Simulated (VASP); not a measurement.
# KNaICl (P4/mmm) in VASP: notebook, part 2 of 2

VASP 6.6.1. Earlier steps stand in the parts before.

### 5 Single point, LDA (25.48 Å³/atom)

This run uses another cell than the first one, of 25.48 Å³/atom.

Contents of INCAR:

```
SYSTEM = KNaICl
ALGO = Normal
EDIFF = 1E-6
ENCUT = 500
GGA_COMPAT = .False.
ISIF = 2
ISMEAR = 0
LASPH = .True.
LCHARG = .True.
LELF = .True.
LREAL = .False.
LVHAR = .True.
LWAVE = .False.
NBANDS = 23
NELM = 120
PREC = Accurate
SIGMA = 0.05
```

Contents of KPOINTS:

```
k-points
0
Gamma
  6 6 4
  0 0 0
```

Contents of POSCAR:

```
KNaICl
1.0
    3.9690122521      0.0000000000      0.0000000000
    0.0000000000      3.9690122521      0.0000000000
    0.0000000000      0.0000000000      6.4690930697
K Na I Cl
1 1 1 1
Direct
    0.5000000000      0.5000000000      0.5000000000
    0.0000000000      0.0000000000      0.0000000000
    0.5000000000      0.5000000000      0.0000000000
    0.0000000000      0.0000000000      0.5000000000
```

Started as:

```
$ cat potpaw_LDA.64/K_sv/POTCAR potpaw_LDA.64/Na_pv/POTCAR potpaw_LDA.64/I/POTCAR potpaw_LDA.64/Cl/POTCAR > POTCAR
$ mpirun -np 1 vasp_std > vasp.out
```

Run time: 65 s. Hardware: 1 thread of Intel Xeon (Emerald Rapids), shared host; peak memory 0.22 GiB.

Results (log left out):

```yaml
Free_energy: -12.7594 eV
Pressure: 6.9 GPa
Band_gap_on_the_k_mesh: 4.49 eV (least direct gap 4.57 eV)
```

Stress tensor (GPa, compression positive):
```
9.70 0.00 0.00
0.00 9.70 0.00
0.00 0.00 1.29
```

Levels at points of the mesh, in eV from the valence-band top:
| k point | band 11 | band 12 | band 13 | band 14 | band 15 | band 16 | band 17 | band 18 | band 19 | band 20 |
| --- | --- | --- | --- | --- | --- | --- | --- | --- | --- | --- |
| (0.00, 0.00, 0.00) | -0.74 | -0.74 | -0.37 | -0.08 | -0.08 | 4.49 | 5.27 | 6.56 | 7.01 | 7.92 |
| (0.50, 0.00, 0.00) | -2.08 | -1.60 | -1.28 | -0.85 | 0.00 | 6.04 | 6.71 | 7.52 | 7.78 | 8.83 |
| (0.50, 0.50, 0.00) | -2.24 | -1.27 | -1.00 | -1.00 | -0.37 | 4.79 | 4.98 | 4.98 | 7.88 | 10.10 |
| (0.00, 0.00, 0.50) | -1.56 | -0.69 | -0.69 | -0.19 | -0.19 | 5.80 | 5.81 | 6.10 | 7.04 | 8.83 |
| (0.50, 0.00, 0.50) | -2.33 | -1.28 | -1.09 | -0.95 | -0.02 | 5.16 | 6.26 | 8.67 | 8.67 | 8.85 |
| (0.50, 0.50, 0.50) | -2.20 | -1.35 | -1.15 | -1.15 | -0.83 | 5.55 | 6.92 | 6.92 | 6.96 | 6.96 |

Caveat: the stress differs along the axes, from 1 to 10 GPa; spin-orbit coupling is left out, which moves the levels of the heavy elements. A k mesh can miss the band edges.

### 6 Single point, LDA (27.10 Å³/atom)

Contents of INCAR:

```
SYSTEM = KNaICl
ALGO     = Normal         ! electronic algorithm
EDIFF    = 1E-6           ! SCF threshold, eV
ENCUT    = 500            ! plane-wave cutoff, eV
GGA_COMPAT= .False.      
ISIF     = 2              ! what is computed and relaxed
ISMEAR   = 0              ! smearing method
LASPH    = .True.         ! aspherical terms in the spheres
LCHARG   = .False.        ! write CHGCAR
LREAL    = .False.        ! projectors in reciprocal space
LWAVE    = .False.        ! write WAVECAR
NBANDS   = 23             ! bands
NELM     = 120            ! most SCF steps
PREC     = Accurate       ! precision mode
SIGMA    = 0.05           ! smearing width, eV
```

KPOINTS is that of step 5.

Contents of POSCAR:

```
KNaICl
1.0
    4.1982357420      0.0000000000      0.0000000000
    0.0000000000      4.1982357420      0.0000000000
    0.0000000000      0.0000000000      6.1491558912
K Na I Cl
1 1 1 1
Direct
    0.5000000000      0.5000000000      0.5000000000
    0.0000000000      0.0000000000      0.0000000000
    0.5000000000      0.5000000000      0.0000000000
    0.0000000000      0.0000000000      0.5000000000
```

Potentials or basis: VASP PAW LDA potentials, release 64 (K_sv, Na_pv, I, Cl).

Started as:

```
$ cat potpaw_LDA.64/K_sv/POTCAR potpaw_LDA.64/Na_pv/POTCAR potpaw_LDA.64/I/POTCAR potpaw_LDA.64/Cl/POTCAR > POTCAR
$ mpirun -np 1 vasp_std > vasp.out
```

OUTCAR:

```text
SYSTEM = KNaICl
   EDIFF = 1E-6
   ENCUT = 500
   ISIF = 2
   ISMEAR = 0
   LASPH = .True.
   LREAL = .False.
   NELM = 120
   PREC = Accurate

 ion  position               nearest neighbor table
   1  0.500  0.500  0.500-   4 2.97   4 2.97   4 2.97   4 2.97   3 3.07   3 3.07
   2  0.000  0.000  0.000-   3 2.97   3 2.97   3 2.97   3 2.97
   3  0.500  0.500  0.000-   2 2.97   2 2.97   2 2.97   2 2.97   1 3.07   1 3.07
   4  0.000  0.000  0.500-   1 2.97   1 2.97   1 2.97   1 2.97

  LATTYP: Found a simple tetragonal cell.
 ALAT       =     4.1982357420
 C/A-ratio  =     1.4647000000

  Lattice vectors:

 A1 = (   4.1982357420,   0.0000000000,   0.0000000000)
 A2 = (   0.0000000000,   4.1982357420,   0.0000000000)
 A3 = (   0.0000000000,   0.0000000000,   6.1491558912)

Analysis of symmetry for initial positions (statically):
=====================================================================
 Subroutine PRICEL returns:
 Original cell was already a primitive cell.

 Routine SETGRP: Setting up the symmetry group for a
 simple tetragonal supercell.

 Subroutine GETGRP returns: Found 16 space group operations
 (whereof 16 operations were pure point group operations)
 out of a pool of 16 trial point group operations.

The static configuration has the point symmetry D_4h.

Analysis of symmetry for dynamics (positions and initial velocities):
=====================================================================
 Subroutine PRICEL returns:
 Original cell was already a primitive cell.

 Routine SETGRP: Setting up the symmetry group for a
 simple tetragonal supercell.

 Subroutine GETGRP returns: Found 16 space group operations
 (whereof 16 operations were pure point group operations)
 out of a pool of 16 trial point group operations.

The dynamic configuration has the point symmetry D_4h.

 Subroutine INISYM returns: Found 16 space group operations
[... 118 lines left out ...]
   IALGO  =     38    algorithm
   IMIX   =      4    mixing-type and parameters
     AMIX     =   0.40;   BMIX     =  1.00
     AMIX_MAG =   1.60;   BMIX_MAG =  1.00
  volume/ion in A,a.u.               =      27.10       182.85
  Fermi-wavevector in a.u.,A,eV,Ry     =   1.066921  2.016188 15.487785  1.138320
  Thomas-Fermi vector in A             =   2.202521
   LORBIT       =      0    0 simple, 1 ext, 2 COOP (PROOUT), +10 PAW based schemes
   GGA     = CA    functional components
   LHFCALC =     F    Hartree Fock is set to
   AEXX    =    0.0000 exact exchange contribution
   IVDW    =     0    specifies the selected vdW correction
   LEPSILON=     F    determine dielectric tensor
   LRPA    =     F    only Hartree local field effects (RPA)
 non-spin polarized calculation
 Gauss-broadening in eV      SIGMA  =   0.05
  energy-cutoff  :      500.00
  volume of cell :      108.38
 maximum number of plane-waves:      2776
 NGX is ok and might be reduce to    32

 number of electron      30.0000005 magnetization

 Free energy of the ion-electron system (eV)
  ---------------------------------------------------
  ext. energy  EPLUGINS =         0.00000000
  ---------------------------------------------------
  free energy    TOTEN  =       -13.10555571 eV

  energy without entropy =      -13.10555571  energy(sigma->0) =      -13.10555571

 E-fermi :   0.8900     XC(G=0):  -8.8579

 val. band max:        0.5805847351   @ k =   0.5000   0.0000   0.0000
 cond. band min:       4.9186761629   @ k =   0.0000   0.0000   0.0000
 fundamental gap:      4.3380914277
 Fermi energy:         0.8899806785

 k-point     1 :       0.0000    0.0000    0.0000
  band No.  band energies     occupation
      1     -26.5150      2.00000
      2     -21.3545      2.00000
      3     -21.3545      2.00000
      4     -21.3252      2.00000
      5     -12.1419      2.00000
      6     -10.5172      2.00000
[... 613 lines left out ...]
     22      10.4831      0.00000
     23      10.6710      0.00000

 [... further k-points ...]

------------------------ aborting loop because EDIFF is reached ----------------------------------------

  FORCE on cell =-STRESS in cart. coord.  units (eV):
  Direction    XX          YY          ZZ          XY          YZ          ZX
  --------------------------------------------------------------------------------------
  -------------------------------------------------------------------------------------
  Total        1.8482463      1.8482463      2.7205374      0.0000000      0.0000000     -0.0000000
  in kB       27.3225531     27.3225531     40.2175988      0.0000000      0.0000000     -0.0000000
  external PRESSURE =      31.6209017 kB  Pullay stress =       0.0000000 kB

 VOLUME and BASIS-vectors are now :
 -----------------------------------------------------------------------------
  energy-cutoff  :      500.00
  volume of cell :      108.38
      direct lattice vectors                 reciprocal lattice vectors
     4.198235742  0.000000000  0.000000000     0.238195295  0.000000000  0.000000000
     0.000000000  4.198235742  0.000000000     0.000000000  0.238195295  0.000000000
     0.000000000  0.000000000  6.149155891     0.000000000  0.000000000  0.162623947

 POSITION                                       TOTAL-FORCE (eV/Angst)
 -----------------------------------------------------------------------------------
      2.09912      2.09912      3.07458         0.000000      0.000000      0.000000
      0.00000      0.00000      0.00000         0.000000      0.000000      0.000000
      2.09912      2.09912      0.00000         0.000000      0.000000      0.000000
      0.00000      0.00000      3.07458         0.000000      0.000000      0.000000
 -----------------------------------------------------------------------------------
    total drift:                                0.000000     -0.000000     -0.000000

  FREE ENERGIE OF THE ION-ELECTRON SYSTEM (eV)
  ---------------------------------------------------
  free  energy   TOTEN  =       -13.1055557064 eV

  energy  without entropy=      -13.1055557064  energy(sigma->0) =      -13.10555571
```

stdout:

```text
POSCAR found type information on POSCAR K NaI Cl
 POSCAR found :  4 types and       4 ions
 scaLAPACK will be used
 LDA part: xc-table for (Slater(with rela. corr.)+CA(PZ))
 , standard interpolation
 POSCAR, INCAR and KPOINTS ok, starting setup
 FFT: planning ... GRIDC
 FFT: planning ... GRID_SOFT
 FFT: planning ... GRID
 WAVECAR not read
 entering main loop
```

Run time: 47 s. Hardware: 1 thread of Intel Xeon 8481C, shared host; peak memory 0.23 GiB.

Results:

```yaml
Free_energy: -13.1056 eV
Pressure: 3.2 GPa
Band_gap_on_the_k_mesh: 4.34 eV (least direct gap 4.37 eV)
```

Caveat: the cell stands under pressure; spin-orbit coupling is left out, which moves the levels of the heavy elements. A k mesh can miss the band edges.

### 7 Summary

| cell | gap on the mesh (eV) | pressure (GPa) |
| --- | --- | --- |
| a = 4.051, b = 4.051, c = 6.603 Å, 4 atoms | 4.30 | 4.2 |
| a = 4.236, b = 4.236, c = 6.040 Å, 4 atoms | 4.27 | 3.2 |
| a = 4.280, b = 4.280, c = 6.269 Å, 4 atoms | 4.16 | 1.3 |
| a = 3.969, b = 3.969, c = 6.469 Å, 4 atoms | 4.49 | 6.9 |
| a = 4.198, b = 4.198, c = 6.149 Å, 4 atoms | 4.34 | 3.2 |

Alike in all rows: task single point; level LDA; potentials or basis VASP PAW LDA potentials, release 64 (K_sv, Na_pv, I, Cl); no spin polarisation; k mesh 6 × 6 × 4; cutoff (eV) 500; smearing gaussian 0.05 eV.

Caveats: spin-orbit coupling is left out, which moves the levels of the heavy elements; the cell stands under pressure (at least some runs); the stress differs along the axes, from 0 to 6 GPa (at least some runs); the stress differs along the axes, from 1 to 10 GPa (at least some runs).

Absolute energies hang on the potentials; compare differences alone.
